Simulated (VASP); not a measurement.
# CmC2 (I4/mmm) in VASP: single point with PBE

Aim: the single point of CmC2 with PBE.

Everything below comes from runs of VASP 6.6.1. Logs are shortened: lines on timing, memory, paths and dates and some standing lists are left out, and cuts for length are marked.

## 1. The cell of the first run

Symmetry: I4/mmm, No. 139, tetragonal system. Conventional cell: a = 3.834 Å, b = 3.834 Å, c = 6.288 Å, α = 90.00°, β = 90.00°, γ = 90.00°. Cm (site symmetry 4/mmm) has 10 C at 2.55 to 2.77 Å within 3.4 Å. C (site symmetry 4mm) has 1 C at 1.18 Å within 1.6 Å.

## 2. Single point, PBE, collinear spin

INCAR

```
SYSTEM = CmC2
PREC = Accurate ; ENCUT = 520
EDIFF = 1E-6 ; ISMEAR = 0
SIGMA = 0.05 ; LREAL = .False.
LASPH = .True. ; NELM = 150
ALGO = Normal ; ISIF = 2
LWAVE = .False. ; LCHARG = .False.
ISPIN = 2 ; MAGMOM = 7 0 0
LORBIT = 11 ; LMAXMIX = 6
GGA = PE ; NBANDS = 24
```

KPOINTS

```
Automatic mesh
0
Gamma
  8 8 8
  0 0 0
```

POSCAR

```
CmC2
1.0
   -1.9168681205      1.9168681205      3.1438608249
    1.9168681205     -1.9168681205      3.1438608249
    1.9168681205      1.9168681205     -3.1438608249
Cm C
1 2
Direct
    0.0000000000      0.0000000000      0.0000000000
    0.4060000000      0.4060000000      0.0000000000
    0.5940000000      0.5940000000      0.0000000000
```

Potentials or basis: VASP PAW PBE potentials, release 64 (Cm, C).

Launch:

```
$ cat potpaw_PBE.64/Cm/POTCAR potpaw_PBE.64/C/POTCAR > POTCAR
$ mpirun -np 1 vasp_std > vasp.out
```

OUTCAR:

```text
SYSTEM = CmC2
   PREC = Accurate
   ENCUT = 520
   EDIFF = 1E-6
   ISMEAR = 0
   LREAL = .False.
   LASPH = .True.
   NELM = 150
   ISIF = 2
   ISPIN = 2
   LORBIT = 11
   GGA = PE

 ion  position               nearest neighbor table
   1  0.000  0.000  0.000-   2 2.55   3 2.55   3 2.77   2 2.77   3 2.77   3 2.77   3 2.77   2 2.77
                             2 2.77   2 2.77
   2  0.406  0.406  0.000-   3 1.18   1 2.55   1 2.77   1 2.77   1 2.77   1 2.77
   3  0.594  0.594  0.000-   2 1.18   1 2.55   1 2.77   1 2.77   1 2.77   1 2.77

  LATTYP: Found a body centered tetragonal cell.
 ALAT       =     3.8337362410
 C/A-ratio  =     1.6401028278

  Lattice vectors:

 A1 = (  -1.9168681205,   1.9168681205,   3.1438608249)
 A2 = (   1.9168681205,  -1.9168681205,   3.1438608249)
 A3 = (   1.9168681205,   1.9168681205,  -3.1438608249)

Analysis of symmetry for initial positions (statically):
=====================================================================
 Subroutine PRICEL returns:
 Original cell was already a primitive cell.

 Routine SETGRP: Setting up the symmetry group for a
 body centered tetragonal supercell.

 Subroutine GETGRP returns: Found 16 space group operations
 (whereof 16 operations were pure point group operations)
 out of a pool of 16 trial point group operations.

The static configuration has the point symmetry D_4h.

Analysis of symmetry for dynamics (positions and initial velocities):
=====================================================================
 Subroutine PRICEL returns:
 Original cell was already a primitive cell.

 Routine SETGRP: Setting up the symmetry group for a
 body centered tetragonal supercell.

 Subroutine GETGRP returns: Found 16 space group operations
 (whereof 16 operations were pure point group operations)
 out of a pool of 16 trial point group operations.

The dynamic configuration has the point symmetry D_4h.

Analysis of structural, dynamic, and magnetic symmetry:
=====================================================================
 Subroutine PRICEL returns:
 Original cell was already a primitive cell.

 Routine SETGRP: Setting up the symmetry group for a
 body centered tetragonal supercell.

 Subroutine GETGRP returns: Found 16 space group operations
 (whereof 16 operations were pure point group operations)
 out of a pool of 16 trial point group operations.

The overall configuration has the point symmetry D_4h.

 Subroutine INISYM returns: Found 16 space group operations
 (whereof 16 operations are pure point group operations),
 and found     1 'primitive' translations

----------------------------------------------------------------------------------------

                                     Primitive cell

  volume of cell :      46.2070

  direct lattice vectors                    reciprocal lattice vectors
    -1.916868120  1.916868120  3.143860825     0.000000000  0.260842149  0.159040119
     1.916868120 -1.916868120  3.143860825     0.260842149  0.000000000  0.159040119
     1.916868120  1.916868120 -3.143860825     0.260842149  0.260842149  0.000000000

  length of vectors
     4.151220022  4.151220022  4.151220022     0.305503496  0.305503496  0.368886505

  position of ions in fractional coordinates (direct lattice)
     0.000000000  0.000000000  0.000000000
     0.406000000  0.406000000  0.000000000
     0.594000000  0.594000000  0.000000000

  ion indices of the primitive-cell ions
   primitive index   ion index
                 1           1
                 2           2
                 3           3

----------------------------------------------------------------------------------------

 KPOINTS: Automatic mesh

Automatic generation of k-mesh.
 Grid dimensions read from file:
 generate k-points for:    8    8    8

 Generating k-lattice:

  Cartesian coordinates                     Fractional coordinates (reciprocal lattice)
     0.000000000  0.032605269  0.019880015     0.125000000  0.000000000  0.000000000
     0.032605269  0.000000000  0.019880015     0.000000000  0.125000000  0.000000000
     0.032605269  0.032605269  0.000000000     0.000000000  0.000000000  0.125000000

  Length of vectors
     0.038187937  0.038187937  0.046110813

  Shift w.r.t. Gamma in fractional coordinates (k-lattice)
     0.000000000  0.000000000  0.000000000

 Subroutine IBZKPT returns following result:
 ===========================================

 Found     59 irreducible k-points:

 Following reciprocal coordinates:
            Coordinates               Weight
  0.000000  0.000000  0.000000      1.000000
  0.125000  0.000000  0.000000      8.000000
  0.250000  0.000000  0.000000      8.000000
  0.375000  0.000000  0.000000      8.000000
  0.500000  0.000000  0.000000      4.000000
  0.125000  0.125000  0.000000      8.000000
[... 16 lines left out ...]
  0.250000  0.125000  0.125000     16.000000
  0.375000  0.125000  0.125000      8.000000
 [... further k-points ...]
   k-points           NKPTS =     59   k-points in BZ     NKDIM =     59   number of bands    NBANDS=     24
   number of dos      NEDOS =    301   number of ions     NIONS =      3
   total plane-waves  NPLWV =  32768
   dimension x,y,z NGX =    32 NGY =   32 NGZ =   32
   dimension x,y,z NGXF=    64 NGYF=   64 NGZF=   64
   ions per type =               1   2
   NGX,Y,Z   is equivalent  to a cutoff of  12.82, 12.82, 12.82 a.u.
   NGXF,Y,Z  is equivalent  to a cutoff of  25.63, 25.63, 25.63 a.u.
 SYSTEM =  CmC2
   PREC   = accura    normal or accurate (medium, high low for compatibility)
   ISTART =      0    job   : 0-new  1-cont  2-samecut
   ICHARG =      2    charge: 1-file 2-atom 10-const
   ISPIN  =      2    spin polarized calculation?
   LNONCOLLINEAR =      F non collinear calculations
   LSORBIT =      F    spin-orbit coupling
   LASPH  =      T    aspherical Exc in radial PAW
   ENCUT  =  520.0 eV  38.22 Ry    6.18 a.u.   7.72  7.72  7.72*2*pi/ulx,y,z
   NELM   =    150;   NELMIN=  2; NELMDL= -5     # of ELM steps
   EDIFF  = 0.1E-05   stopping-criterion for ELM
   LREAL  =      F    real-space projection
   EDIFFG = 0.1E-04   stopping-criterion for IOM
   NSW    =      0    number of steps for IOM
   IBRION =     -1    ionic relax: 0-MD 1-quasi-New 2-CG
   NFREE  =      0    steps in history (QN), initial steepest desc. (CG)
   ISIF   =      2    stress and relaxation
   ISYM   =      2    0-nonsym 1-usesym 2-fastsym
   POTIM  = 0.5000    time-step for ionic-motion
   TEBEG  =    0.0;   TEEND  =   0.0 temperature during run
   PSTRESS=    0.0 pullay stress
   NELECT =      26.0000    total number of electrons
   NUPDOWN=      -1.0000    fix difference up-down
   EMIN   =  10.00;   EMAX   =-10.00  energy-range for DOS
[... 5 lines left out ...]
     AMIX     =   0.40;   BMIX     =  1.00
     AMIX_MAG =   1.60;   BMIX_MAG =  1.00
  volume/ion in A,a.u.               =      15.40       103.94
  Fermi-wavevector in a.u.,A,eV,Ry     =   1.351543  2.554047 24.853351  1.826670
  Thomas-Fermi vector in A             =   2.478957
   LORBIT       =     11    0 simple, 1 ext, 2 COOP (PROOUT), +10 PAW based schemes
   GGA     = PE    functional components
   LHFCALC =     F    Hartree Fock is set to
   AEXX    =    0.0000 exact exchange contribution
   IVDW    =     0    specifies the selected vdW correction
   LEPSILON=     F    determine dielectric tensor
   LRPA    =     F    only Hartree local field effects (RPA)
 spin polarized calculation
 Gauss-broadening in eV      SIGMA  =   0.05
  energy-cutoff  :      520.00
  volume of cell :       46.21
 maximum number of plane-waves:      1262
   NGX = 15   NGY = 15   NGZ = 15

 number of electron      26.0000001 magnetization       6.7592771

 Free energy of the ion-electron system (eV)
  ---------------------------------------------------
  ext. energy  EPLUGINS =         0.00000000
  ---------------------------------------------------
  free energy    TOTEN  =       -35.67413220 eV

  energy without entropy =      -35.67238707  energy(sigma->0) =      -35.67325964

 E-fermi :   8.4381     XC(G=0): -11.0349

 val. band max:        8.4155526603   @ k =   0.1250   0.0000   0.0000
 cond. band min:       8.4439678589   @ k =   0.5000   0.1250   0.0000
 fundamental gap:      0.0284151986
 Fermi energy:         8.4381167120

 spin component 1

 k-point     1 :       0.0000    0.0000    0.0000
  band No.  band energies     occupation
      1     -43.6466      1.00000
      2     -13.4461      1.00000
      3     -13.4461      1.00000
      4     -13.1897      1.00000
      5      -7.7652      1.00000
      6       2.3670      1.00000
[... 16 lines left out ...]
     23      16.6149      0.00000
     24      17.4869      0.00000
[... 598 lines left out ...]
      2     -13.9124      1.00000
      3     -13.6203      1.00000
      4     -13.3075      1.00000
      5      -7.1455      1.00000
      6       1.4685      1.00000
[... 16 lines left out ...]
     23      15.2444      0.00000
     24      15.4159      0.00000

 [... further k-points ...]

 spin component 2

 k-point     1 :       0.0000    0.0000    0.0000
  band No.  band energies     occupation
      1     -40.0042      1.00000
      2     -10.7998      1.00000
      3     -10.7998      1.00000
      4     -10.5628      1.00000
      5      -7.7434      1.00000
      6       2.5605      1.00000
[... 16 lines left out ...]
     23      17.1921      0.00000
     24      18.2589      0.00000
[... 598 lines left out ...]
      2     -11.5069      1.00000
      3     -11.0242      1.00000
      4     -10.7224      1.00000
      5      -6.9869      1.00000
      6       1.6133      1.00000
[... 16 lines left out ...]
     23      16.1810      0.00000
     24      16.3156      0.00000

 [... further k-points ...]

------------------------ aborting loop because EDIFF is reached ----------------------------------------

  FORCE on cell =-STRESS in cart. coord.  units (eV):
  Direction    XX          YY          ZZ          XY          YZ          ZX
  --------------------------------------------------------------------------------------
  -------------------------------------------------------------------------------------
  Total       -1.3644785     -1.3644785     10.7853657      0.0000000      0.0000000      0.0000000
  in kB      -47.3118044    -47.3118044    373.9707941      0.0000000      0.0000000      0.0000000
  external PRESSURE =      93.1157284 kB  Pullay stress =       0.0000000 kB

 VOLUME and BASIS-vectors are now :
 -----------------------------------------------------------------------------
  energy-cutoff  :      520.00
  volume of cell :       46.21
      direct lattice vectors                 reciprocal lattice vectors
    -1.916868120  1.916868120  3.143860825     0.000000000  0.260842149  0.159040119
     1.916868120 -1.916868120  3.143860825     0.260842149  0.000000000  0.159040119
     1.916868120  1.916868120 -3.143860825     0.260842149  0.260842149  0.000000000

 POSITION                                       TOTAL-FORCE (eV/Angst)
 -----------------------------------------------------------------------------------
      0.00000      0.00000      0.00000        -0.000000     -0.000000      0.000000
      0.00000      0.00000      2.55281         0.000000      0.000000    -10.358907
      0.00000      0.00000      3.73491         0.000000      0.000000     10.358907
 -----------------------------------------------------------------------------------
    total drift:                               -0.000000     -0.000000     -0.000000

  FREE ENERGIE OF THE ION-ELECTRON SYSTEM (eV)
  ---------------------------------------------------
  free  energy   TOTEN  =       -35.6741322009 eV

  energy  without entropy=      -35.6723870713  energy(sigma->0) =      -35.67325964

 total charge

# of ion       s       p       d       f       tot
--------------------------------------------------
    1        2.123   6.275   0.672   7.055  16.124
    2        0.947   1.722   0.000   0.000   2.669
    3        0.947   1.722   0.000   0.000   2.669
--------------------------------------------------
tot          4.017   9.718   0.672   7.055  21.461

 magnetization (x)

# of ion       s       p       d       f       tot
--------------------------------------------------
    1        0.016  -0.106   0.092   6.576   6.578
    2       -0.005  -0.021   0.000   0.000  -0.026
    3       -0.005  -0.021   0.000   0.000  -0.026
--------------------------------------------------
tot          0.006  -0.149   0.092   6.576   6.525
```

Run time: 2.9 min. Hardware: 1 thread of Intel Xeon Platinum 8259CL at 2.50GHz (Skylake/Cascade Lake), shared host; peak memory 0.28 GiB.

Results:

```
Free energy                                           : -35.6741 eV
Pressure                                              : 9.3 GPa
Largest force                                         : 10.359 eV/Å
Net moment                                            : 6.76 μB per cell
Site moments                                          : Cm +6.58; C -0.03 μB
Valence electrons inside the program's atomic spheres : Cm 16.12; C 2.67
```

Forces on the atoms (eV/Å):
```
Cm    0.000   0.000   0.000
C     0.000   0.000 -10.359
C     0.000   0.000  10.359
```

Caveat: the magnetic or orbital state may not be the lowest; the stress differs along the axes, from -5 to 37 GPa; spin-orbit coupling is left out, which moves the levels of the heavy elements; forces of over 1 eV/Å act on the atoms, so gaps and moduli don't describe the material at rest.
